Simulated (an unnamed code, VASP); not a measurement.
**Pt in VASP and in the unnamed code**

Contents of INCAR:

```
SYSTEM = Pt
AGGAC = 1.0 ; AGGAX = 1.0
ALDAC = 0.0 ; ALDAX = 1.0
ALGO = Normal ; EDIFF = 1E-6
ENCUT = 520 ; GGA = B5
ISIF = 2 ; ISMEAR = -1
ISPIN = 2 ; LASPH = .TRUE.
LCHARG = .FALSE. ; LMAXMIX = 4
LORBIT = 11 ; LREAL = .FALSE.
LWAVE = .FALSE. ; MAGMOM = 1
NBANDS = 15 ; NELM = 150
PREC = Accurate ; SIGMA = 0.05
```

File KPOINTS:

```
k-points
0
G
  22 22 22
  0 0 0
```

The input POSCAR:

```
Pt
1.0
    0.0000000000      2.1035225499      2.1035225499
    2.1035225499      0.0000000000      2.1035225499
    2.1035225499      2.1035225499      0.0000000000
Pt
1
Direct
    0.0000000000      0.0000000000      0.0000000000
```

Input for the unnamed code:

```yaml
crystal:
  lattice:
    - [0.0, 2.1035225499, 2.1035225499]
    - [2.1035225499, 0.0, 2.1035225499]
    - [2.1035225499, 2.1035225499, 0.0]
  atoms:
    - { symbol: Pt, position: [0.0, 0.0, 0.0], spin: 1.0 }
hamiltonian:
  xc: blyp
  pseudopotentials:
    kind: paw
    paw:
      Pt: "pseudopotentials/Pt.paw"
basis:
  ecutwfc: 420
  fft_grid_basis: typed
kpoints:
  mp_grid: { grid: [22, 22, 22], shift: [0, 0, 0] }
magnetization:
  spin_polarized: true
scf:
  occupations: { method: fermi_dirac, width: 0.05 }
output:
  stress: true
```

Alike in both runs: task single point; functional BLYP; k mesh 22 × 22 × 22; occupations fermi-dirac, width 0.05 eV; collinear spin.

|  | VASP | unnamed code |
| --- | --- | --- |
| version | VASP 6.6.1 | unnamed code |
| potentials or method | VASP PAW PBE potentials, release 64 (Pt) | plane waves (420 eV) with PAW, scalar-relativistic |
| plane-wave cutoff (eV) | 520 | 420 |
| valence electrons in the cell | 10 | 18 |

The unnamed code gave:

| Property | Result |
| --- | --- |
| pressure (GPa) | -16.3 |
| net moment per atom (μB) | 0.00 |

Q: What did VASP give for the same quantities?

A: Pressure (GPa): -15.8; net moment per atom (μB): 0.00.

VASP's potentials were made for PBE, not for BLYP. With one functional, cell and mesh, what is left measures potentials, basis and numerics. VASP's potentials hold 10 valence electrons a cell and the unnamed code's 18, so a difference there can come from the potentials and not from the codes. The unnamed code's warnings: seeded moment not kept.

Spin-orbit coupling is off throughout.
